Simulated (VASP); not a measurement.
## Cu2O: single point with PBE

Crystal: Cu2O.

```
Cu O
1.0
    -1.82808    1.82808    2.58317
     1.82808   -1.82808    2.58317
     1.82808    1.82808   -2.58317
Cu O
2 1
Direct
  0.75000 0.25000 0.50000
  0.25000 0.75000 0.50000
  0.00000 0.00000 0.00000
```

```
Program                : VASP 6.6.1
Task                   : single point
Functional             : PBE
Potentials or basis    : VASP PAW PBE potentials, release 64 (Cu, O)
Cutoff                 : 520 eV
k mesh                 : 18 × 18 × 18
Occupations            : gaussian, width 0.1 eV
Spin                   : no spin polarisation
Dipole correction      : no
Further INCAR settings : ALGO = Normal; EDIFF = 1e-07; NBANDS = 21
```

The pressure is 0.2 GPa and the band gap on the k mesh is zero (band 14 reaches 5.55 eV, above the bottom of band 15 at 5.45 eV).

Levels at points of the mesh, in eV from the Fermi level:
| k point | band 10 | band 11 | band 12 | band 13 | band 14 | band 15 | band 16 | band 17 | band 18 | band 19 |
| --- | --- | --- | --- | --- | --- | --- | --- | --- | --- | --- |
| (0.00, 0.00, 0.00) | -0.86 | -0.38 | -0.38 | -0.06 | -0.06 | -0.06 | 7.77 | 7.78 | 7.78 | 14.19 |
| (0.50, 0.00, 0.00) | -1.48 | -1.48 | -1.19 | 0.00 | 0.00 | 0.78 | 3.72 | 8.89 | 8.90 | 11.78 |
| (0.50, 0.50, 0.00) | -1.08 | -1.08 | -0.80 | -0.58 | -0.41 | 2.27 | 5.12 | 6.14 | 8.16 | 8.17 |
| (0.50, 0.50, 0.50) | -1.08 | -1.08 | -0.80 | -0.58 | -0.41 | 2.27 | 5.14 | 6.13 | 8.16 | 8.16 |

It took 4.9 min on 1 thread of Intel(R) Xeon(R) Platinum 8488C (Sapphire Rapids), on a shared host, peak memory 0.39 GiB.

With open d or f shells a metallic result of PBE can be an artefact of self-interaction; +U or a hybrid may open a gap.
